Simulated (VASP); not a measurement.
# MoSeS in VASP: single point with PBEsol

Aim: the single point of MoSeS with PBEsol.

Program: VASP 6.6.1. These are calculated values, not measurements. Logs are shortened: lines on timing, memory, paths and dates and some standing lists are left out, and cuts for length are marked.

### 1 The cell of the first run

The cell holds a slab with vacuum, 12 atoms: a = 6.289 Å, b = 6.289 Å, c = 24.280 Å, α = 90.00°, β = 90.00°, γ = 120.00°.

### 2 Single point, PBEsol

Contents of INCAR:

```
PREC = Accurate
ENCUT = 400
EDIFF = 1E-6
ISMEAR = 0
SIGMA = 0.04
LREAL = False
LASPH = True
NELM = 120
ALGO = Normal
ISIF = 2
LWAVE = False
LCHARG = True
LDIPOL = True
IDIPOL = 3
DIPOL = 0.5 0.5 0.373
GGA = PS
LELF = True
LVHAR = True
LVACPOTAV = True
NBANDS = 64
GGA_COMPAT = False
NELMDL = -8
```

Contents of KPOINTS:

```
regular mesh
0
Gamma
  6 6 1
```

Contents of POSCAR:

```
MoSeS
1.0
    6.2892861819      0.0000000000      0.0000000000
   -3.1446430910      5.4466816052      0.0000000000
    0.0000000000      0.0000000000     24.2800000000
S Mo Se
4 4 4
Direct
    0.3333333333      0.1666666667      0.3073322475
    0.3334414317      0.6660363408      0.3073160662
    0.8327528752      0.1652324555      0.3073331026
    0.8342481300      0.6661574805      0.3073317504
    0.1660263454      0.3328916966      0.3708622062
    0.1677318066      0.8334361817      0.3708641369
    0.6667762247      0.3326977843      0.3708355960
    0.6665704956      0.8317396249      0.3708635260
    0.3332957340      0.1674069987      0.4414777663
    0.3334464250      0.6660309247      0.4417873590
    0.8320488494      0.1644980810      0.4414805904
    0.8349764613      0.6661687951      0.4414751435
```

Potentials or basis: VASP PAW PBE potentials, release 64 (S, Mo_sv, Se).

Run with:

```
$ cat potpaw_PBE.64/S/POTCAR potpaw_PBE.64/Mo_sv/POTCAR potpaw_PBE.64/Se/POTCAR > POTCAR
$ mpirun -np 1 vasp_std > vasp.out
```

OUTCAR:

```text
PREC = Accurate
   ENCUT = 400
   EDIFF = 1E-6
   ISMEAR = 0
   LREAL = False
   LASPH = True
   NELM = 120
   ISIF = 2
   GGA = PS
   NELMDL = -8

 ion  position               nearest neighbor table
   1  0.333  0.167  0.307-   6 2.38   7 2.38   5 2.38
   2  0.333  0.666  0.307-   6 2.38   8 2.38   5 2.38
   3  0.833  0.165  0.307-   5 2.38   7 2.38   8 2.38
   4  0.834  0.666  0.307-   8 2.38   7 2.38   6 2.38
   5  0.166  0.333  0.371-   2 2.38   3 2.38   1 2.38   9 2.49  11 2.50  10 2.50   7 3.14   6 3.14
                             8 3.14   8 3.15   6 3.15   7 3.15
   6  0.168  0.833  0.371-   2 2.38   1 2.38   4 2.38  12 2.49   9 2.50  10 2.50   7 3.14   8 3.14
                             5 3.14   5 3.15   8 3.15   7 3.15
   7  0.667  0.333  0.371-   3 2.38   1 2.38   4 2.38  12 2.50   9 2.50  11 2.50   8 3.14   6 3.14
                             5 3.14   5 3.15   6 3.15   8 3.15
   8  0.667  0.832  0.371-   2 2.38   4 2.38   3 2.38  11 2.49  12 2.50  10 2.50   7 3.14   6 3.14
                             5 3.14   5 3.15   6 3.15   7 3.15
   9  0.333  0.167  0.441-   5 2.49   7 2.50   6 2.50
  10  0.333  0.666  0.442-   6 2.50   8 2.50   5 2.50
  11  0.832  0.164  0.441-   8 2.49   7 2.50   5 2.50
  12  0.835  0.666  0.441-   6 2.49   7 2.50   8 2.50

  LATTYP: Found a hexagonal cell.
 ALAT       =     6.2892861819
 C/A-ratio  =     3.8605335006

  Lattice vectors:

 A1 = (   6.2892861819,   0.0000000000,   0.0000000000)
 A2 = (  -3.1446430910,   5.4466816052,   0.0000000000)
 A3 = (   0.0000000000,   0.0000000000,  24.2800000000)

Analysis of symmetry for initial positions (statically):
=====================================================================
 Subroutine PRICEL returns:
 Original cell was already a primitive cell.

 Routine SETGRP: Setting up the symmetry group for a
 hexagonal supercell.

 Subroutine GETGRP returns: Found  1 space group operations
 (whereof  1 operations were pure point group operations)
 out of a pool of 24 trial point group operations.

The static configuration has the point symmetry C_1 .

Analysis of symmetry for dynamics (positions and initial velocities):
=====================================================================
 Subroutine PRICEL returns:
 Original cell was already a primitive cell.

 Routine SETGRP: Setting up the symmetry group for a
 hexagonal supercell.

 Subroutine GETGRP returns: Found  1 space group operations
 (whereof  1 operations were pure point group operations)
 out of a pool of 24 trial point group operations.

The dynamic configuration has the point symmetry C_1 .

 Subroutine INISYM returns: Found  1 space group operations
 (whereof  1 operations are pure point group operations),
 and found     1 'primitive' translations

----------------------------------------------------------------------------------------

                                     Primitive cell

  volume of cell :     831.7294

  direct lattice vectors                    reciprocal lattice vectors
     6.289286182  0.000000000  0.000000000     0.159000556  0.091799014  0.000000000
    -3.144643091  5.446681605  0.000000000     0.000000000  0.183598028  0.000000000
     0.000000000  0.000000000 24.280000000     0.000000000  0.000000000  0.041186161

  length of vectors
     6.289286182  6.289286182 24.280000000     0.183598028  0.183598028  0.041186161

  position of ions in fractional coordinates (direct lattice)
     0.333333333  0.166666667  0.307332247
     0.333441432  0.666036341  0.307316066
     0.832752875  0.165232456  0.307333103
     0.834248130  0.666157480  0.307331750
     0.166026345  0.332891697  0.370862206
     0.167731807  0.833436182  0.370864137
     0.666776225  0.332697784  0.370835596
     0.666570496  0.831739625  0.370863526
     0.333295734  0.167406999  0.441477766
     0.333446425  0.666030925  0.441787359
     0.832048849  0.164498081  0.441480590
     0.834976461  0.666168795  0.441475143

  ion indices of the primitive-cell ions
   primitive index   ion index
                 1           1
                 2           2
                 3           3
                 4           4
                 5           5
                 6           6
                 7           7
                 8           8
                 9           9
                10          10
                11          11
                12          12

----------------------------------------------------------------------------------------

 KPOINTS: regular mesh

Automatic generation of k-mesh.
 Grid dimensions read from file:
 generate k-points for:    6    6    1

 Generating k-lattice:

  Cartesian coordinates                     Fractional coordinates (reciprocal lattice)
     0.026500093  0.015299836  0.000000000     0.166666667  0.000000000  0.000000000
     0.000000000  0.030599671  0.000000000     0.000000000  0.166666667  0.000000000
     0.000000000  0.000000000  0.041186161     0.000000000  0.000000000  1.000000000

  Length of vectors
     0.030599671  0.030599671  0.041186161

  Shift w.r.t. Gamma in fractional coordinates (k-lattice)
     0.000000000  0.000000000  0.000000000

 Subroutine IBZKPT returns following result:
 ===========================================

 Found     20 irreducible k-points:

 Following reciprocal coordinates:
            Coordinates               Weight
  0.000000  0.000000  0.000000      1.000000
  0.166667 -0.000000  0.000000      2.000000
  0.000000  0.166667  0.000000      2.000000
 -0.166667  0.166667  0.000000      2.000000
  0.333333 -0.000000  0.000000      2.000000
  0.000000  0.333333  0.000000      2.000000
[... 12 lines left out ...]
  0.500000 -0.166667  0.000000      2.000000
  0.333333  0.333333  0.000000      2.000000
   k-points           NKPTS =     20   k-points in BZ     NKDIM =     20   number of bands    NBANDS=     64
   number of dos      NEDOS =    301   number of ions     NIONS =     12
   total plane-waves  NPLWV = 282240
   dimension x,y,z NGX =    42 NGY =   42 NGZ =  160
   dimension x,y,z NGXF=    84 NGYF=   84 NGZF=  320
   ions per type =               4   4   4
   NGX,Y,Z   is equivalent  to a cutoff of  11.10, 11.10, 10.96 a.u.
   NGXF,Y,Z  is equivalent  to a cutoff of  22.20, 22.20, 21.91 a.u.
 SYSTEM =  unknown system
   PREC   = accura    normal or accurate (medium, high low for compatibility)
   ISTART =      0    job   : 0-new  1-cont  2-samecut
   ICHARG =      2    charge: 1-file 2-atom 10-const
   ISPIN  =      1    spin polarized calculation?
   LNONCOLLINEAR =      F non collinear calculations
   LSORBIT =      F    spin-orbit coupling
   LASPH  =      T    aspherical Exc in radial PAW
   ENCUT  =  400.0 eV  29.40 Ry    5.42 a.u.  10.26 10.26 39.59*2*pi/ulx,y,z
   NELM   =    120;   NELMIN=  2; NELMDL= -8     # of ELM steps
   EDIFF  = 0.1E-05   stopping-criterion for ELM
   LREAL  =      F    real-space projection
   EDIFFG = 0.1E-04   stopping-criterion for IOM
   NSW    =      0    number of steps for IOM
   IBRION =     -1    ionic relax: 0-MD 1-quasi-New 2-CG
   NFREE  =      0    steps in history (QN), initial steepest desc. (CG)
   ISIF   =      2    stress and relaxation
   ISYM   =      2    0-nonsym 1-usesym 2-fastsym
   POTIM  = 0.5000    time-step for ionic-motion
   TEBEG  =    0.0;   TEEND  =   0.0 temperature during run
   PSTRESS=    0.0 pullay stress
   NELECT =     104.0000    total number of electrons
   NUPDOWN=      -1.0000    fix difference up-down
   EMIN   =  10.00;   EMAX   =-10.00  energy-range for DOS
   EFERMI =   0.00;   METHOD = LEGACY
   ISMEAR =     0;   SIGMA  =   0.04  broadening in eV -4-tet -1-fermi 0-gaus
   EFERMI_NEDOS =   21; number of points for ismear=-14 and -15
   IALGO  =     38    algorithm
   IMIX   =      4    mixing-type and parameters
     AMIX     =   0.40;   BMIX     =  1.00
     AMIX_MAG =   1.60;   BMIX_MAG =  1.00
  volume/ion in A,a.u.               =      69.31       467.73
  Fermi-wavevector in a.u.,A,eV,Ry     =   0.818638  1.547002  9.118193  0.670168
  Thomas-Fermi vector in A             =   1.929300
   LORBIT       =      0    0 simple, 1 ext, 2 COOP (PROOUT), +10 PAW based schemes
   GGA     = PS    functional components
   LHFCALC =     F    Hartree Fock is set to
   AEXX    =    0.0000 exact exchange contribution
   IVDW    =     0    specifies the selected vdW correction
   LEPSILON=     F    determine dielectric tensor
   LRPA    =     F    only Hartree local field effects (RPA)
 non-spin polarized calculation
 Gauss-broadening in eV      SIGMA  =   0.04
  energy-cutoff  :      400.00
  volume of cell :      831.73
 maximum number of plane-waves:     15144
 NGX is ok and might be reduce to    42
   NGX = 21   NGY = 21   NGZ = 79

 dipolmoment           0.000000      0.000000      0.000042 electrons x Angstroem

 number of electron     103.9999981 magnetization

 dipolmoment           0.000000      0.000000     -0.135803 electrons x Angstroem

 Free energy of the ion-electron system (eV)
  ---------------------------------------------------
  ext. energy  EPLUGINS =         0.00000000
  ---------------------------------------------------
  free energy    TOTEN  =       -89.79003315 eV

  energy without entropy =      -89.79003315  energy(sigma->0) =      -89.79003315

 E-fermi :  -2.0310     XC(G=0):  -3.3255

 val. band max:       -2.3354213007   @ k =   0.3333   0.3333   0.0000
 cond. band min:      -0.6719367867   @ k =   0.3333   0.3333   0.0000
 fundamental gap:      1.6634845140
 Fermi energy:        -2.0309600111

 k-point     1 :       0.0000    0.0000    0.0000
  band No.  band energies     occupation
      1     -62.9489      2.00000
      2     -62.9042      2.00000
      3     -62.9042      2.00000
      4     -62.9036      2.00000
      5     -37.3183      2.00000
      6     -37.3183      2.00000
[... 1329 lines left out ...]
     63       0.4502      0.00000
     64       1.2567      0.00000

------------------------ aborting loop because EDIFF is reached ----------------------------------------

  FORCE on cell =-STRESS in cart. coord.  units (eV):
  Direction    XX          YY          ZZ          XY          YZ          ZX
  --------------------------------------------------------------------------------------
  -------------------------------------------------------------------------------------
  Total        6.7989638      6.7989528      0.6379000      0.0000962     -0.0007127      0.0011285
  in kB       13.0969835     13.0969624      1.2287999      0.0001853     -0.0013730      0.0021739
  external PRESSURE =       9.1409153 kB  Pullay stress =       0.0000000 kB

 VOLUME and BASIS-vectors are now :
 -----------------------------------------------------------------------------
  energy-cutoff  :      400.00
  volume of cell :      831.73
      direct lattice vectors                 reciprocal lattice vectors
     6.289286182  0.000000000  0.000000000     0.159000556  0.091799014  0.000000000
    -3.144643091  5.446681605  0.000000000     0.000000000  0.183598028  0.000000000
     0.000000000  0.000000000 24.280000000     0.000000000  0.000000000  0.041186161

 POSITION                                       TOTAL-FORCE (eV/Angst)
 -----------------------------------------------------------------------------------
      1.57232      0.90778      7.46203         0.004043     -0.000417     -0.058911
      0.00266      3.62769      7.46163         0.000839     -0.001255     -0.057998
      4.71782      0.89997      7.46205         0.000368      0.006651     -0.059035
      3.15200      3.62835      7.46201        -0.005808     -0.004521     -0.058708
     -0.00264      1.81316      9.00453         0.023969     -0.000215     -0.047302
     -1.56595      4.53946      9.00458        -0.012065     -0.020692     -0.047150
      3.14733      1.81210      9.00389         0.000468     -0.000809     -0.055321
      1.57673      4.53022      9.00457        -0.011943      0.021232     -0.047348
      1.56976      0.91181     10.71908         0.038183     -0.038952      0.128963
      0.00271      3.62766     10.72660         0.000183     -0.000849      0.044872
      4.71571      0.89597     10.71915         0.015588      0.053063      0.127756
      3.15654      3.62841     10.71902        -0.053823     -0.013236      0.130182
 -----------------------------------------------------------------------------------
    total drift:                                0.000299     -0.000395      0.001061

  FREE ENERGIE OF THE ION-ELECTRON SYSTEM (eV)
  ---------------------------------------------------
  free  energy   TOTEN  =       -89.7900331455 eV

  energy  without entropy=      -89.7900331455  energy(sigma->0) =      -89.79003315

 vacuum level on the upper side and lower side of the slab         2.902         3.619
```

It took 47 min on 1 thread of Intel Xeon 8259CL, shared host; peak memory 0.98 GiB.

What came out:

| Quantity | Value |
| --- | --- |
| Free energy | -89.7900 eV |
| Largest force | 0.141 eV/Å |
| Band gap on the k mesh | 1.66 eV |

Forces on the atoms (eV/Å):
```
S    0.004  0.000 -0.059
S    0.001 -0.001 -0.058
S    0.000  0.007 -0.059
S   -0.006 -0.005 -0.059
Mo   0.024  0.000 -0.047
Mo  -0.012 -0.021 -0.047
Mo   0.000 -0.001 -0.055
Mo  -0.012  0.021 -0.047
Se   0.038 -0.039  0.129
Se   0.000 -0.001  0.045
Se   0.016  0.053  0.128
Se  -0.054 -0.013  0.130
```

Levels at points of the mesh, in eV from the valence-band top:
```csv
k point,band 50,band 51,band 52,band 53,band 54,band 55
"(0.00, 0.00, 0.00)",-0.50,-0.50,-0.30,2.45,2.45,2.45
"(0.50, 0.00, 0.00)",-0.81,-0.43,-0.42,1.90,1.91,2.07
"(0.00, 0.50, 0.00)",-0.81,-0.43,-0.42,1.90,1.91,2.07
"(0.50, 0.50, 0.00)",-0.81,-0.43,-0.42,1.90,1.91,2.07
```

Caveat: the PAW data sets were made with another functional, which shifts forces and pressure a little.
